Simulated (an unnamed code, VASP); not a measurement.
# One calculation of SiGe, two programs

Contents of INCAR:

```
SYSTEM = SiGe
PREC = Accurate
ENCUT = 500
EDIFF = 1E-6
ISMEAR = -1
SIGMA = 0.02
LREAL = .FALSE.
LASPH = .TRUE.
NELM = 200
ALGO = Normal
ISIF = 2
LWAVE = .FALSE.
LCHARG = .FALSE.
MAGMOM = 0 0 0 0 0 0 0 0 0 0 0 0
LORBIT = 11
LSORBIT = .TRUE.
GGA_COMPAT = .FALSE.
LORBMOM = .TRUE.
GGA = PE
NBANDS = 50
```

File KPOINTS:

```
regular mesh
0
G
  6 6 6
  0 0 0
```

The input POSCAR:

```
SiGe
1.0
    1.9627184944      1.1331760511      6.4105976080
   -1.9627184944      1.1331760511      6.4105976080
    0.0000000000     -2.2663521022      6.4105976080
Si Ge
2 2
Direct
    0.1861189418      0.1861189418      0.1861189418
    0.8138810582      0.8138810582      0.8138810582
    0.6889769731      0.6889769731      0.6889769731
    0.3110230269      0.3110230269      0.3110230269
```

Input for the unnamed code:

```yaml
crystal:
  lattice:
    - [1.9627184944, 1.1331760511, 6.410597608]
    - [-1.9627184944, 1.1331760511, 6.410597608]
    - [0.0, -2.2663521022, 6.410597608]
  atoms:
    - { symbol: Si, position: [0.1861189418, 0.1861189418, 0.1861189418] }
    - { symbol: Ge, position: [0.6889769731, 0.6889769731, 0.6889769731] }
    - { symbol: Si, position: [0.8138810582, 0.8138810582, 0.8138810582] }
    - { symbol: Ge, position: [0.3110230269, 0.3110230269, 0.3110230269] }
kpoints:
  mp_grid: { grid: [6, 6, 6] }
hamiltonian:
  xc: pbe
scf:
  occupations: { method: fermi_dirac, width: 0.02 }
  n_extra_bands: 32
magnetization:
  noncollinear: true
  spin_orbit: true
output:
  optics: { e_range: [0, 12], de: 0.05, sigma: 0.1, bands: scf }
```

Alike in both runs: task single point; functional PBE; k mesh 6 × 6 × 6; occupations fermi-dirac, width 0.02 eV; non-collinear spin, spin-orbit coupling.

|  | VASP | unnamed code |
| --- | --- | --- |
| version | VASP 6.6.1 | unnamed code |
| potentials or method | VASP PAW PBE potentials, release 64 (Si, Ge_d) | plane waves, PAW |
| plane-wave cutoff (eV) | 500 | 420 |
| valence electrons in the cell | 36 | 36 |

```tsv
	VASP	unnamed code	unnamed code less VASP
net moment per atom (μB)	0.00	0.00	0.000
```

The unnamed code's warnings: optics gap not shown off mesh.

Cost of the runs:

|  | unnamed code | VASP |
| --- | --- | --- |
| wall time | 237 s | not given |
| run on | 4 threads | 1 core |
| processor | Arm Neoverse V2 | Intel Xeon Platinum 8375C (Ice Lake) |
| launch command | `dft run input.yaml --threads 4 --pin off --max-ram 3686MiB --backend cpu --events-out ev --progress --plain --runs-dir out` | `mpirun -np 1 vasp_ncl > vasp.out` |

Each time is that of a single run on a shared host, so it is rough. A time includes anything else that the run computed. The unnamed code was a development build. These times show the scale of the cost.
